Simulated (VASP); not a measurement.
Wanted: the native input for a VASP 6.6.1 run.

* Task: single point
* Functional: PBE
* Potentials or basis: VASP PAW PBE potentials, release 64 (Ni_sv_GW, O)
* Cutoff: 700 eV
* k mesh: 16 × 16 × 10
* Occupations: gaussian, width 0.1 eV
* Spin: no spin polarisation
* Dipole correction: no
* Further INCAR settings: ALGO = Normal; EDIFF = 1e-06; NBANDS = 32

The structure of NiO lies in POSCAR:

```
NiO
1.0
    2.7524246614      0.0000000000      0.0000000000
    0.0000000000      2.7524246614      0.0000000000
    0.0000000000      0.0000000000      4.9791374372
Ni O
2 2
Direct
    0.0000000000      0.5000000000      0.5000000000
    0.5000000000      0.0000000000      0.0000000000
    0.0000000000      0.0000000000      0.2500000000
    0.0000000000      0.0000000000      0.7500000000
```

These files were run (other wordings do the same):

INCAR

```
SYSTEM = NiO
PREC = Accurate
ENCUT = 700
EDIFF = 1E-6
ISMEAR = 0
SIGMA = 0.1
LREAL = .FALSE.
LASPH = .TRUE.
NELM = 120
ALGO = Normal
ISIF = 2
LWAVE = .FALSE.
LCHARG = .FALSE.
GGA = PE
NBANDS = 32
GGA_COMPAT = .FALSE.
```

KPOINTS

```
regular mesh
0
G
  16 16 10
  0 0 0
```

Potentials or basis: VASP PAW PBE potentials, release 64 (Ni_sv_GW, O).

The run is started by

```sh
$ cat potpaw_PBE.64/Ni_sv_GW/POTCAR potpaw_PBE.64/O/POTCAR > POTCAR
$ mpirun -np 1 vasp_std > vasp.out
```

Results of the run:

```json
{"Pressure": "12.1 GPa", "Band gap on the k mesh": "zero (bands 24 and 25 overlap by 0.37 eV)"}
```

Caveat: the cell stands under pressure; the run has no spin polarisation; semilocal functionals often make such compounds metallic where correlation or magnetic order opens a gap, which also shifts bond lengths.

It took 3.7 min on 1 thread of Intel(R) Xeon(R) 6975P-C (Granite Rapids), on a shared host, peak memory 0.55 GiB.
